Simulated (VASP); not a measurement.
BN: G0W0 quasiparticle levels with PBE

Crystal: BN.

```
CELL_PARAMETERS angstrom
2.50084 0.00000 0.00000
-1.25042 2.16579 0.00000
0.00000 0.00000 6.89314
ATOMIC_POSITIONS crystal
B 0.33333 0.66667 0.25000
B 0.66667 0.33333 0.75000
N 0.66667 0.33333 0.25000
N 0.33333 0.66667 0.75000
```

```json
{"Program": "VASP 6.6.1", "Task": "G0W0 quasiparticle levels", "Functional": "PBE", "Potentials or basis": "VASP PAW PBE potentials, release 64 (B_GW, N_GW)", "Cutoff": "500 eV", "k mesh": "12 × 12 × 4", "Occupations": "gaussian, width 0.01 eV", "Spin": "no spin polarisation", "Dipole correction": "no", "GW scheme": "G0W0", "GW iterations": "1", "Cutoff of the response function": "150", "Frequency points": "48", "Empty bands": "49", "Further INCAR settings": "ALGO = EVGW0; EDIFF = 1e-08; NBANDS = 57"}
```

The quasiparticle gap is 5.83 eV. The least direct quasiparticle gap is 6.31 eV, the band gap of the starting levels on the mesh is 4.35 eV and the least direct gap of the starting levels on the mesh is 4.68 eV.

Run time: 46 min on 1 thread of Intel(R) Xeon(R) Platinum 8559C (Emerald Rapids), on a shared host, peak memory 1.2 GiB.

Caveat: bands, screening cutoff and mesh are small and nothing is extrapolated, so the quasiparticle values aren't converged.
